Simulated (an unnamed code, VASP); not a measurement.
# One calculation of HfTe5Mo, two programs

```
Hf Te Mo
1.0
    -3.76870    3.76870    3.49891
     3.76870   -3.76870    3.49891
     3.76870    3.76870   -3.49891
Hf Te Mo
1 5 1
Direct
  0.00000 0.00000 0.00000
  0.73705 0.73705 0.47410
  0.26295 0.26295 0.52590
  0.26295 0.73705 0.00000
  0.73705 0.26295 0.00000
  0.75000 0.25000 0.50000
  0.25000 0.75000 0.50000
```

Change from the starting cell: species swapped into the SrInAu5 type (I-4m2, No. 119).

Alike in both runs: functional PBE; k mesh 4 × 4 × 4; occupations gaussian, width 0.2 eV; no spin polarisation.

The unnamed code relaxed the structure, and its values are those at the end. VASP's run is a single point on that final structure, the one shown.

```csv
,VASP,unnamed code
version,VASP 6.6.1,unnamed code
potentials or method,"VASP PAW PBE potentials, release 64 (Hf_pv, Te, Mo_sv)","scalar-relativistic, plane waves, PAW"
plane-wave cutoff (eV),500,420
valence electrons in the cell,54,120
```

```csv
,VASP,unnamed code,unnamed code less VASP
gap on the k mesh at the Fermi level (eV),none,none,-
pressure (GPa),0.1,0.2,+0.10
rms of the force components (eV/Å),0.013,0.006,-0.0072
```

A gap of «none» marks a metal or a gap that the smearing closes. With one functional, cell and mesh, what is left measures potentials, basis and numerics. VASP's potentials hold 54 valence electrons a cell and the unnamed code's 120, so a difference there can come from the potentials and not from the codes.

Spin-orbit coupling is off throughout.

Time and hardware:

|  | unnamed code | VASP |
| --- | --- | --- |
| wall time | 166 s | not given |
| run on | 1 thread | 1 core |
| processor | Intel Xeon Platinum 8259CL (Skylake/Cascade Lake) | AMD EPYC 7R43 (Zen 3) |
| launch command | `dft run input.yaml --threads 1 --pin off --max-ram 2560MiB --backend cpu --events-out ev --progress --plain --runs-dir out` | `mpirun -np 1 vasp_std > vasp.out` |

Each time is that of a single run on a shared host, so it is rough. The unnamed code's time covers its whole relaxation, of 9 steps. The unnamed code was a development build.
